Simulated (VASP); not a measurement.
**Si: single point with PBE**

Crystal: Si.

```xyz
8
Lattice="1.9258 3.3356 0.0000 0.0000 0.0000 6.3657 5.7774 -3.3356 0.0000" Properties=species:S:1:pos:R:3 pbc="T T T"
Si    1.9258    1.1119    0.4008
Si    5.7774    1.1119    0.4008
Si    5.7774   -1.1119    3.5836
Si    3.8516    2.2237    3.5836
Si    1.9258    1.1119    2.7821
Si    5.7774    1.1119    2.7821
Si    5.7774   -1.1119    5.9649
Si    3.8516    2.2237    5.9649
```

This isn't the form of Si at room conditions, which is diamond.

| Property | Result |
| --- | --- |
| Program | VASP 6.6.1 |
| Task | single point |
| Functional | PBE |
| Potentials or basis | VASP PAW PBE potentials, release 64 (Si) |
| Cutoff | 500 eV |
| k mesh | 10 × 6 × 6 |
| Occupations | gaussian, width 0.1 eV |
| Spin | no spin polarisation |
| Dipole correction | no |
| Further INCAR settings | ALGO = Normal; EDIFF = 1e-06; NBANDS = 26 |

```json
{
 "Pressure": "-0.1 GPa",
 "Largest force": "0.004 eV/Å",
 "Band gap on the k mesh": "0.45 eV"
}
```

Forces on the atoms (eV/Å):
```
Si   0.000  0.000 -0.004
Si   0.000  0.000 -0.004
Si   0.000  0.000 -0.004
Si   0.000  0.000 -0.004
Si   0.000  0.000  0.004
Si   0.000  0.000  0.004
Si   0.000  0.000  0.004
Si   0.000  0.000  0.004
```

Levels at points of the mesh, in eV from the valence-band top:
| k point | band 12 | band 13 | band 14 | band 15 | band 16 | band 17 | band 18 | band 19 | band 20 | band 21 |
| --- | --- | --- | --- | --- | --- | --- | --- | --- | --- | --- |
| (0.00, 0.00, 0.00) | -1.49 | -1.42 | -0.34 | 0.00 | 0.00 | 0.45 | 0.99 | 2.02 | 2.02 | 2.32 |
| (0.50, 0.00, 0.00) | -4.32 | -2.71 | -2.71 | -2.57 | -2.57 | 1.42 | 1.42 | 3.79 | 3.79 | 4.19 |
| (0.00, 0.50, 0.00) | -2.38 | -0.91 | -0.91 | -0.91 | -0.91 | 0.92 | 0.92 | 1.70 | 1.70 | 1.77 |
| (0.50, 0.50, 0.00) | -3.82 | -2.23 | -2.23 | -2.23 | -2.23 | 1.81 | 1.81 | 1.81 | 1.81 | 4.08 |
| (0.00, 0.00, 0.50) | -2.42 | -1.37 | -1.37 | -0.86 | -0.86 | 1.06 | 1.06 | 2.95 | 2.95 | 3.03 |
| (0.50, 0.00, 0.50) | -3.00 | -2.92 | -2.92 | -1.42 | -1.42 | 0.45 | 0.45 | 2.33 | 2.33 | 3.01 |
| (0.00, 0.50, 0.50) | -2.85 | -1.80 | -1.80 | -1.80 | -1.80 | 1.54 | 1.54 | 1.54 | 1.54 | 3.52 |
| (0.50, 0.50, 0.50) | -2.41 | -2.38 | -2.38 | -2.38 | -2.38 | 0.92 | 0.92 | 0.92 | 0.92 | 1.70 |

Wall time 5 min on 1 thread of Oxide Virtual Turin-like Processor, with other jobs on the host, peak memory 0.37 GiB.

A k mesh can miss the band edges.
